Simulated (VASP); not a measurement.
# CaB2 (P6/mmm) in VASP: a series of runs

The runs below take CaB2 through single point, with PBEsol.

All numbers are computed with VASP 6.6.1; they aren't measurements. Logs are shortened: lines on timing, memory, paths and dates and some standing lists are left out, and cuts for length are marked.

## 1. The cell of the first run

The structure is hexagonal, space group P6/mmm (No. 191). Conventional cell: a = 3.157 Å, b = 3.157 Å, c = 3.968 Å, α = 90.00°, β = 90.00°, γ = 120.00°. Ca (site symmetry 6/mmm) has 12 B at 2.69 Å and 6 Ca at 3.16 Å within 3.6 Å. Within 2.4 Å of B (site symmetry -6m2) lie 3 B at 1.82 Å.

## 2. Single point, PBEsol (volume scaled by 0.960)

INCAR

```
ALGO = Normal ; EDIFF = 1E-6
ENCUT = 520 ; GGA = PS
ISIF = 2 ; ISMEAR = 0
LASPH = T ; LCHARG = F
LREAL = F ; LWAVE = F
NBANDS = 15 ; NELM = 100
PREC = Accurate ; SIGMA = 0.05
```

KPOINTS

```
k-points
0
Gamma
  12 12 8
```

POSCAR

```
CaB2
1.0
    3.1572043024      0.0000000000      0.0000000000
   -1.5786021512      2.7342191308      0.0000000000
    0.0000000000      0.0000000000      3.9678084415
Ca B
1 2
Direct
    0.0000000000      0.0000000000      0.0000000000
    0.3333333333      0.6666666667      0.5000000000
    0.6666666667      0.3333333333      0.5000000000
```

Potentials or basis: VASP PAW PBE potentials, release 64 (Ca_sv, B).

The run is started by

```
$ cat potpaw_PBE.64/Ca_sv/POTCAR potpaw_PBE.64/B/POTCAR > POTCAR
$ mpirun -np 1 vasp_std > vasp.out
```

OUTCAR:

```text
EDIFF = 1E-6
   ENCUT = 520
   GGA = PS
   ISIF = 2
   ISMEAR = 0
   LASPH = T
   LREAL = F
   NELM = 100
   PREC = Accurate

 ion  position               nearest neighbor table
   1  0.000  0.000  0.000-
   2  0.333  0.667  0.500-   3 1.82   3 1.82   3 1.82
   3  0.667  0.333  0.500-   2 1.82   2 1.82   2 1.82

  LATTYP: Found a hexagonal cell.
 ALAT       =     3.1572043024
 C/A-ratio  =     1.2567474454

  Lattice vectors:

 A1 = (   3.1572043024,   0.0000000000,   0.0000000000)
 A2 = (  -1.5786021512,   2.7342191308,   0.0000000000)
 A3 = (   0.0000000000,   0.0000000000,   3.9678084415)

Analysis of symmetry for initial positions (statically):
=====================================================================
 Subroutine PRICEL returns:
 Original cell was already a primitive cell.

 Routine SETGRP: Setting up the symmetry group for a
 hexagonal supercell.

 Subroutine GETGRP returns: Found 24 space group operations
 (whereof 24 operations were pure point group operations)
 out of a pool of 24 trial point group operations.

The static configuration has the point symmetry D_6h.

Analysis of symmetry for dynamics (positions and initial velocities):
=====================================================================
 Subroutine PRICEL returns:
 Original cell was already a primitive cell.

 Routine SETGRP: Setting up the symmetry group for a
 hexagonal supercell.

 Subroutine GETGRP returns: Found 24 space group operations
 (whereof 24 operations were pure point group operations)
 out of a pool of 24 trial point group operations.

The dynamic configuration has the point symmetry D_6h.

 Subroutine INISYM returns: Found 24 space group operations
 (whereof 24 operations are pure point group operations),
 and found     1 'primitive' translations

----------------------------------------------------------------------------------------

                                     Primitive cell

  volume of cell :      34.2521

  direct lattice vectors                    reciprocal lattice vectors
     3.157204302  0.000000000  0.000000000     0.316735917  0.182867567  0.000000000
    -1.578602151  2.734219131  0.000000000     0.000000000  0.365735134  0.000000000
     0.000000000  0.000000000  3.967808441     0.000000000  0.000000000  0.252028296

  length of vectors
     3.157204302  3.157204302  3.967808441     0.365735134  0.365735134  0.252028296

  position of ions in fractional coordinates (direct lattice)
[... 93 lines left out ...]
   NUPDOWN=      -1.0000    fix difference up-down
   EMIN   =  10.00;   EMAX   =-10.00  energy-range for DOS
   EFERMI =   0.00;   METHOD = LEGACY
   ISMEAR =     0;   SIGMA  =   0.05  broadening in eV -4-tet -1-fermi 0-gaus
   EFERMI_NEDOS =   21; number of points for ismear=-14 and -15
   IALGO  =     38    algorithm
   IMIX   =      4    mixing-type and parameters
     AMIX     =   0.40;   BMIX     =  1.00
     AMIX_MAG =   1.60;   BMIX_MAG =  1.00
  volume/ion in A,a.u.               =      11.42        77.05
  Fermi-wavevector in a.u.,A,eV,Ry     =   1.270240  2.400406 21.953146  1.613511
  Thomas-Fermi vector in A             =   2.403238
   LORBIT       =      0    0 simple, 1 ext, 2 COOP (PROOUT), +10 PAW based schemes
   GGA     = PS    functional components
   LHFCALC =     F    Hartree Fock is set to
   AEXX    =    0.0000 exact exchange contribution
   IVDW    =     0    specifies the selected vdW correction
   LEPSILON=     F    determine dielectric tensor
   LRPA    =     F    only Hartree local field effects (RPA)
 non-spin polarized calculation
 Gauss-broadening in eV      SIGMA  =   0.05
  energy-cutoff  :      520.00
  volume of cell :       34.25
 maximum number of plane-waves:       942
 NGX is ok and might be reduce to    24
   NGX = 11   NGY = 11   NGZ = 15

 number of electron      15.9999997 magnetization

 Free energy of the ion-electron system (eV)
  ---------------------------------------------------
  ext. energy  EPLUGINS =         0.00000000
  ---------------------------------------------------
  free energy    TOTEN  =       -16.68097899 eV

  energy without entropy =      -16.67906719  energy(sigma->0) =      -16.68002309

 E-fermi :   4.9648     XC(G=0): -11.2392

 val. band max:        4.9461656465   @ k =   0.0833   0.0833   0.2500
 cond. band min:       4.9781498656   @ k =   0.0833   0.0833   0.3750
 fundamental gap:      0.0319842191
 Fermi energy:         4.9647868294

 k-point     1 :       0.0000    0.0000    0.0000
  band No.  band energies     occupation
      1     -34.3009      2.00000
      2     -15.4264      2.00000
      3     -15.1040      2.00000
      4     -15.1040      2.00000
      5      -5.6594      2.00000
      6       3.2623      2.00000
      7       5.3647      0.00000
      8       5.3647      0.00000
      9       5.3759      0.00000
     10      10.6961      0.00000
     11      10.6961      0.00000
     12      11.5503      0.00000
     13      11.5503      0.00000
     14      12.3286      0.00000
[... 401 lines left out ...]
      2     -15.8359      2.00000
      3     -15.2923      2.00000
      4     -15.2587      2.00000
      5      -3.7104      2.00000
      6       0.8807      2.00000
      7       3.2832      2.00000
      8       4.0593      2.00000
      9       6.1420      0.00000
     10       9.0464      0.00000
     11      10.4139      0.00000
     12      10.8375      0.00000
     13      11.9724      0.00000
     14      12.5268      0.00000
     15      13.6577      0.00000

 [... further k-points ...]

------------------------ aborting loop because EDIFF is reached ----------------------------------------

  FORCE on cell =-STRESS in cart. coord.  units (eV):
  Direction    XX          YY          ZZ          XY          YZ          ZX
  --------------------------------------------------------------------------------------
  -------------------------------------------------------------------------------------
  Total        1.2916160      1.2916160      1.3102657      0.0000000     -0.0000000      0.0000000
  in kB       60.4167422     60.4167422     61.2891023      0.0000000     -0.0000000      0.0000000
  external PRESSURE =      60.7075289 kB  Pullay stress =       0.0000000 kB

 VOLUME and BASIS-vectors are now :
 -----------------------------------------------------------------------------
  energy-cutoff  :      520.00
  volume of cell :       34.25
      direct lattice vectors                 reciprocal lattice vectors
     3.157204302  0.000000000  0.000000000     0.316735917  0.182867567  0.000000000
    -1.578602151  2.734219131  0.000000000     0.000000000  0.365735134  0.000000000
     0.000000000  0.000000000  3.967808441     0.000000000  0.000000000  0.252028296

 POSITION                                       TOTAL-FORCE (eV/Angst)
 -----------------------------------------------------------------------------------
      0.00000      0.00000      0.00000         0.000000      0.000000     -0.000000
     -0.00000      1.82281      1.98390         0.000000     -0.000000     -0.000000
      1.57860      0.91141      1.98390        -0.000000      0.000000      0.000000
 -----------------------------------------------------------------------------------
    total drift:                               -0.000000      0.000000      0.000000

  FREE ENERGIE OF THE ION-ELECTRON SYSTEM (eV)
  ---------------------------------------------------
  free  energy   TOTEN  =       -16.6809789942 eV

  energy  without entropy=      -16.6790671876  energy(sigma->0) =      -16.68002309
```

Run time: 30 s. Hardware: 1 thread of Intel Xeon 6975P-C, shared host; peak memory 0.18 GiB.

What came out:

| Quantity | Value |
| --- | --- |
| Free energy | -16.6810 eV |
| Pressure | 6.1 GPa |
| Band gap on the k mesh | zero (band 8 reaches 6.01 eV, above the bottom of band 9 at 4.30 eV) |

Levels at points of the mesh, in eV from the Fermi level:
```tsv
k point	band 6	band 7	band 8	band 9	band 10	band 11
(0.00, 0.00, 0.00)	-1.70	0.40	0.40	0.41	5.73	5.73
(0.50, 0.00, 0.00)	-6.53	-1.52	-1.16	0.91	3.38	5.53
(0.00, 0.00, 0.50)	-4.79	1.04	1.04	3.54	4.26	4.26
(0.50, 0.00, 0.50)	-5.51	-1.77	-0.95	-0.54	5.54	6.00
```

Caveat: the PAW data sets were made with another functional, which shifts forces and pressure a little.

## 3. Single point, PBEsol (volume scaled by 0.980)

INCAR

```
  ALGO = Normal
  EDIFF = 1E-7
  ENCUT = 520
  GGA = PS
  ISIF = 2
  ISMEAR = 0
  LASPH = True
  LCHARG = False
  LREAL = False
  LWAVE = False
  NBANDS = 15
  NELM = 80
  PREC = Accurate
  SIGMA = 0.05
```

KPOINTS is that of step 2.

POSCAR

```
CaB2
1.0
    3.1789788133      0.0000000000      0.0000000000
   -1.5894894066      2.7530764104      0.0000000000
    0.0000000000      0.0000000000      3.9951735024
Ca B
1 2
Direct
    0.0000000000      0.0000000000      0.0000000000
    0.3333333333      0.6666666667      0.5000000000
    0.6666666667      0.3333333333      0.5000000000
```

Potentials or basis: VASP PAW PBE potentials, release 64 (Ca_sv, B).

The run is started by

```
$ cat potpaw_PBE.64/Ca_sv/POTCAR potpaw_PBE.64/B/POTCAR > POTCAR
$ mpirun -np 1 vasp_std > vasp.out
```

Run time: 38 s. Hardware: 1 thread of Intel Xeon 6975P-C, shared host; peak memory 0.18 GiB.

The run converged. Its results:

```
Free energy            : -16.7017 eV
Pressure               : 3.1 GPa
Band gap on the k mesh : zero (band 8 reaches 5.85 eV, above the bottom of band 9 at 4.19 eV)
```

Stress tensor (GPa, compression positive):
```
3.03 0.00 0.00
0.00 3.03 0.00
0.00 0.00 3.25
```

Levels at points of the mesh, in eV from the Fermi level:
```
           k point  band 6  band 7  band 8  band 9  band 10  band 11
(0.00, 0.00, 0.00)   -1.71    0.40    0.40    0.40     5.65     5.65
(0.50, 0.00, 0.00)   -6.47   -1.47   -1.15    0.93     3.32     5.47
(0.00, 0.00, 0.50)   -4.75    1.02    1.02    3.51     4.22     4.22
(0.50, 0.00, 0.50)   -5.48   -1.74   -0.93   -0.59     5.47     5.87
```

Caveat: the PAW data sets were made with another functional, which shifts forces and pressure a little.

## 4. Single point, PBEsol (volume scaled by 1.020)

INCAR

```
SYSTEM = CaB2
PREC = Accurate
ENCUT = 520
EDIFF = 1E-6
ISMEAR = 0
SIGMA = 0.05
LREAL = .FALSE.
LASPH = .TRUE.
NELM = 100
ALGO = Normal
ISIF = 2
LWAVE = .FALSE.
LCHARG = .FALSE.
GGA = PS
NBANDS = 15
```

KPOINTS

```
regular mesh
0
G
  12 12 8
  0 0 0
```

POSCAR

```
CaB2
1.0
    3.2196743192      0.0000000000      0.0000000000
   -1.6098371596      2.7883197524      0.0000000000
    0.0000000000      0.0000000000      4.0537888192
Ca B
1 2
Direct
    0.0000000000      0.0000000000      0.0000000000
    0.3333333333      0.6666666667      0.5000000000
    0.6666666667      0.3333333333      0.5000000000
```

The run is started by

```
$ cat potpaw_PBE.64/Ca_sv/POTCAR potpaw_PBE.64/B/POTCAR > POTCAR
$ mpirun -np 1 vasp_std > vasp.out
```

Wall time 36 s (1 thread of Intel Xeon 6975P-C, shared host); peak memory 0.18 GiB.

It converged, with:

- Free energy: -16.7065 eV
- Pressure: -2.0 GPa
- Band gap on the k mesh: zero (band 8 reaches 5.56 eV, above the bottom of band 9 at 3.92 eV)

Stress tensor (GPa, compression positive):
```
-2.08  0.00  0.00
 0.00 -2.08  0.00
 0.00  0.00 -1.97
```

Levels at points of the mesh, in eV from the Fermi level:
```
           k point  band 5  band 6  band 7  band 8  band 9  band 10  band 11  band 12
(0.00, 0.00, 0.00)  -10.39   -1.74    0.37    0.39    0.39     5.48     5.48     6.33
(0.50, 0.00, 0.00)   -6.78   -6.35   -1.40   -1.14    0.96     3.20     5.34     6.36
(0.00, 0.00, 0.50)   -9.32   -4.69    0.98    0.98    3.43     4.14     4.14     4.28
(0.50, 0.00, 0.50)   -7.31   -5.44   -1.68   -0.89   -0.66     5.31     5.63     6.46
```

Caveat: the PAW data sets were made with another functional, which shifts forces and pressure a little.

(Continued in part 2 of 2.)
